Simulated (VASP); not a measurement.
Wanted: the native input for a VASP 6.6.1 run.

| Property | Result |
| --- | --- |
| Task | single point |
| Functional | PBE |
| Potentials or basis | VASP PAW PBE potentials, release 64 (Fe, Pb_d, O) |
| Cutoff | 600 eV |
| k mesh | 2 × 2 × 2 |
| Occupations | gaussian, width 0.15 eV |
| Spin | collinear spin, ferromagnetic start |
| Starting moments | [4.0, 4.0, 4.0, 4.0, 4.0, 4.0, 0.0, 0.0, 0.0, 0.0, 0.0, 0.0, 0.0, 0.0, 0.0, 0.0] μB |
| Dipole correction | no |
| Further INCAR settings | ALGO = Normal; EDIFF = 1e-06; NBANDS = 80 |

The structure of Fe3PbO4 lies in POSCAR:

```
Fe3PbO4
1.0
    5.8055614524      0.0000000000      0.0000000000
    0.0000000000      5.8055614524      0.0000000000
    0.0000000000      0.0000000000      5.8055614524
Fe Pb O
6 2 8
Direct
    0.5000000000      0.7500000000      0.0000000000
    0.2500000000      0.0000000000      0.5000000000
    0.0000000000      0.5000000000      0.2500000000
    0.0000000000      0.5000000000      0.7500000000
    0.5000000000      0.2500000000      0.0000000000
    0.7500000000      0.0000000000      0.5000000000
    0.5000000000      0.5000000000      0.5000000000
    0.0000000000      0.0000000000      0.0000000000
    0.7500000000      0.7500000000      0.7500000000
    0.2500000000      0.7500000000      0.2500000000
    0.2500000000      0.7500000000      0.7500000000
    0.2500000000      0.2500000000      0.2500000000
    0.2500000000      0.2500000000      0.7500000000
    0.7500000000      0.2500000000      0.7500000000
    0.7500000000      0.2500000000      0.2500000000
    0.7500000000      0.7500000000      0.2500000000
```

The input as run:

INCAR

```
PREC     = Accurate       # precision mode
ENCUT    = 600            # plane-wave cutoff, eV
EDIFF    = 1E-6           # SCF threshold, eV
ISMEAR   = 0              # smearing method
SIGMA    = 0.15           # smearing width, eV
LREAL    = F              # projectors in reciprocal space
LASPH    = T              # aspherical terms in the spheres
NELM     = 200            # most SCF steps
ALGO     = Normal         # electronic algorithm
ISIF     = 2              # what is computed and relaxed
LWAVE    = F              # write WAVECAR
LCHARG   = F              # write CHGCAR
ISPIN    = 2              # spin polarisation
MAGMOM   = 4 4 4 4 4 4 0 0 0 0 0 0 0 0 0 0 # initial moments
LORBIT   = 11             # projections on sites
LMAXMIX  = 4              # l up to which the mixer works
GGA      = PE             # functional
NBANDS   = 80             # bands
GGA_COMPAT= F
```

KPOINTS

```
Automatic mesh
0
Gamma
  2 2 2
```

Potentials or basis: VASP PAW PBE potentials, release 64 (Fe, Pb_d, O).

Launch:

```sh
$ cat potpaw_PBE.64/Fe/POTCAR potpaw_PBE.64/Pb_d/POTCAR potpaw_PBE.64/O/POTCAR > POTCAR
$ mpirun -np 1 vasp_std > vasp.out
```

Results of the run:

The pressure is 0.4 GPa, the net moment is 20.51 μB per cell and the site moments are Fe +3.20; Pb -0.01; O +0.12 μB. The valence electrons inside the program's atomic spheres are Fe 6.77; Pb 11.91; O 4.96.

Caveat: the k points lie up to 0.54 Å⁻¹ apart; the run started ferromagnetic, and an antiferromagnetic order may lie lower in energy.

Run time: 7.7 min on 1 thread of Oxide Virtual Turin-like Processor (shared host), peak memory 0.43 GiB.
